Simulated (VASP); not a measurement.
Here is a VASP 6.6.1 calculation.

Contents of INCAR:

```
PREC = Accurate
ENCUT = 520
EDIFF = 1E-8
ISMEAR = -1
SIGMA = 0.05
LREAL = F
LASPH = T
NELM = 80
ALGO = Normal
ISIF = 2
LWAVE = F
LCHARG = F
GGA = PE
LEFG = T
NBANDS = 21
```

File KPOINTS:

```
Automatic mesh
0
Gamma
  9 9 9
```

POSCAR

```
Sn
1.0
    0.0000000000      3.3608056449      3.3608056449
    3.3608056449      0.0000000000      3.3608056449
    3.3608056449      3.3608056449      0.0000000000
Sn
2
Direct
    0.0000000000      0.0000000000      0.0000000000
    0.2500000000      0.2500000000      0.2500000000
```

Potentials or basis: VASP PAW PBE potentials, release 64 (Sn_d).

Command:

```bash
$ cat potpaw_PBE.64/Sn_d/POTCAR > POTCAR
$ mpirun -np 1 vasp_std > vasp.out
```

(1) Predict the band gap on the k mesh.

(2) What does it give for the pressure?

## Answers

(1) zero (band 14 reaches 4.67 eV, above the bottom of band 15 at 4.41 eV).

(2) -1.0 GPa.

Caveat: without QUAD_EFG the Cq values of the log hold for a quadrupole moment of 1 mb, not for the nuclei; spin-orbit coupling is left out, which moves the levels of the heavy elements.

The VASP run behind this (2 atoms in its input) took 28 s of wall time on one MPI rank of Intel Xeon 6975P-C (Granite Rapids). The host was shared with other jobs.
